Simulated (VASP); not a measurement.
Write the native input for VASP 6.6.1 that does the following.

```yaml
Task: single point
Functional: HSE06
Potentials_or_basis: VASP PAW PBE potentials, release 64 (Au, Bi_d)
Cutoff: 520 eV
k_mesh: 3 × 2 × 2
Occupations: fermi-dirac, width 0.1 eV
Spin: no spin polarisation
Dipole_correction: no
Grid_for_exact_exchange_PRECFOCK: Fast
Further_INCAR_settings: ALGO = Normal; EDIFF = 1e-06; NBANDS = 50
Share_of_exact_exchange: 0.25
Screening_parameter: 0.2079 1/Å
```

Crystal: Bi2Au.

```xyz
6
Lattice="-0.0127 -0.0398 5.7595 3.7758 -3.7775 2.8973 3.7507 3.7397 -2.9138" Properties=species:S:1:pos:R:3 pbc="T T T"
Au    0.1675   -0.1594    1.4694
Au    3.8958   -3.6086    7.3800
Bi    4.9866    1.1161    2.7403
Bi    2.4945    1.2326    0.0811
Bi    2.7160   -1.1491    2.8301
Bi    4.9798   -1.2561    5.5934
```

These files were run (other wordings do the same):

POSCAR

```
Bi2Au
1.0
   -0.0126965800     -0.0398376000      5.7595181000
    3.7758027600     -3.7774805500      2.8973353400
    3.7506748900      3.7396561000     -2.9137789300
Au Bi
2 4
Direct
    0.2351630000      0.0424270000      0.0027410000
    0.8054150000      0.9905600000      0.0442100000
    0.6342580000      0.5089440000      0.8193010000
    0.1831360000      0.1656860000      0.4989170000
    0.3418360000      0.5101740000      0.2116890000
    0.8121590000      0.8219390000      0.5030110000
```

INCAR.step1

```
PREC = Accurate ; ENCUT = 520
EDIFF = 1E-5 ; ISMEAR = -1
SIGMA = 0.1 ; LREAL = F
LASPH = T ; NELM = 100
ALGO = Normal ; ISIF = 2
LWAVE = T ; LCHARG = F
NBANDS = 50 ; GGA = PE
LUSENCCL = F
```

INCAR.step2

```
PREC = Accurate ; ENCUT = 520
EDIFF = 1E-6 ; ISMEAR = -1
SIGMA = 0.1 ; LREAL = F
LASPH = T ; NELM = 100
ALGO = Normal ; ISIF = 2
LWAVE = F ; LCHARG = F
GGA = PE ; LHFCALC = T
HFSCREEN = 0.2079 ; PRECFOCK = Fast
NBANDS = 50 ; ISTART = 1
LUSENCCL = F
```

KPOINTS

```
regular mesh
0
Gamma
  3 2 2
```

Potentials or basis: VASP PAW PBE potentials, release 64 (Au, Bi_d).

Command:

```bash
$ cat potpaw_PBE.64/Au/POTCAR potpaw_PBE.64/Bi_d/POTCAR > POTCAR
$ cp INCAR.step1 INCAR
$ mpirun -np 1 vasp_std > vasp.out
$ cp INCAR.step2 INCAR
$ mpirun -np 1 vasp_std > vasp.out
```

It gave:

```
Pressure               : -0.9 GPa
Largest force          : 0.864 eV/Å
Band gap on the k mesh : zero (bands 41 and 42 overlap by 1.66 eV)
```

Caveat: the k points lie up to 0.57 Å⁻¹ apart, too coarse for converged energies and pressures of a metal; the PAW data sets were made with another functional, which shifts forces and pressure a little; spin-orbit coupling is left out, which moves the levels of the heavy elements.

Wall time 17 min on 1 × NVIDIA H100 80GB with 1 thread of Intel(R) Xeon(R) Platinum 8481C CPU @ 2.70GHz (Sapphire Rapids), with other jobs on the host, peak memory 1.3 GiB.
